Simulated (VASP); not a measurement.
Here is a VASP 6.6.1 calculation.

File INCAR:

```
SYSTEM = PrScO
PREC = Accurate
ENCUT = 600
EDIFF = 1E-6
ISMEAR = 0
SIGMA = 0.1
LREAL = .False.
LASPH = .True.
NELM = 200
ALGO = Normal
ISIF = 2
LWAVE = .False.
LCHARG = .False.
GGA = PE
NBANDS = 21
GGA_COMPAT = .False.
LMAXMIX = 6
```

File KPOINTS:

```
regular mesh
0
Gamma
  10 10 8
  0 0 0
```

POSCAR

```
PrScO
1.0
    3.7186680993      0.0000000000      0.0000000000
    0.0000000000      3.7186680993      0.0000000000
    0.0000000000      0.0000000000      4.2221591349
Pr Sc O
1 1 1
Direct
    0.5000000000      0.5000000000      0.5000000000
    0.0000000000      0.0000000000      0.0000000000
    0.0000000000      0.0000000000      0.5000000000
```

Potentials or basis: VASP PAW PBE potentials, release 64 (Pr_3, Sc_sv, O), 4f in core.

The run is started by

```sh
$ cat potpaw_PBE.64/Pr_3/POTCAR potpaw_PBE.64/Sc_sv/POTCAR potpaw_PBE.64/O/POTCAR > POTCAR
$ mpirun -np 1 vasp_std > vasp.out
```

Predict the pressure.

0.3 GPa.

What does it give for the band gap on the k mesh?

Zero (bands 14 and 15 overlap by 1.38 eV).

Stress tensor (GPa, compression positive):
```
-0.02  0.00  0.00
 0.00 -0.02  0.00
 0.00  0.00  0.87
```

Caveat: spin-orbit coupling is left out, which moves the levels of the heavy elements; the 4f electrons are frozen in the core, so they carry no moment and show no levels; the run has no spin polarisation. With open d or f shells a metallic result of PBE can be an artefact of self-interaction; +U or a hybrid may open a gap.

Cost: the PBE single point behind this (3 atoms in its input) took 3 min (wall time) on one MPI rank of Intel Xeon Platinum 8259CL (Skylake/Cascade Lake). The host was shared, so the time is rough.
